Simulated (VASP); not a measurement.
AlP, 2 atoms in the cell. The cell holds a slab with vacuum, 2 atoms: a = 3.871 Å, b = 3.871 Å, c = 28.000 Å, α = 90.00°, β = 90.00°, γ = 120.00°. 

- Program: VASP 6.6.1
- Task: single point
- Functional: PBE
- Dispersion: D3(BJ)
- Potentials or basis: VASP PAW PBE potentials, release 64 (Al, P)
- Cutoff: 400 eV
- k mesh: 9 × 9 × 1
- Occupations: gaussian, width 0.02 eV
- Spin: no spin polarisation
- Dipole correction: yes
- Further INCAR settings: ALGO = Normal; EDIFF = 1e-06; NBANDS = 11; NELMDL = -8

Potentials or basis: VASP PAW PBE potentials, release 64 (Al, P).

Command:

```sh
$ cat potpaw_PBE.64/Al/POTCAR potpaw_PBE.64/P/POTCAR > POTCAR
$ mpirun -np 1 vasp_std > vasp.out
```

Hardware: 1 thread of Intel Xeon 8481C (shared host).

Question: How long does it take, and how much memory?

Answer: Wall time 68 s on 1 thread of Intel Xeon 8481C, on a shared host, peak memory 0.38 GiB. Counts: scf iterations 25, k points 12.
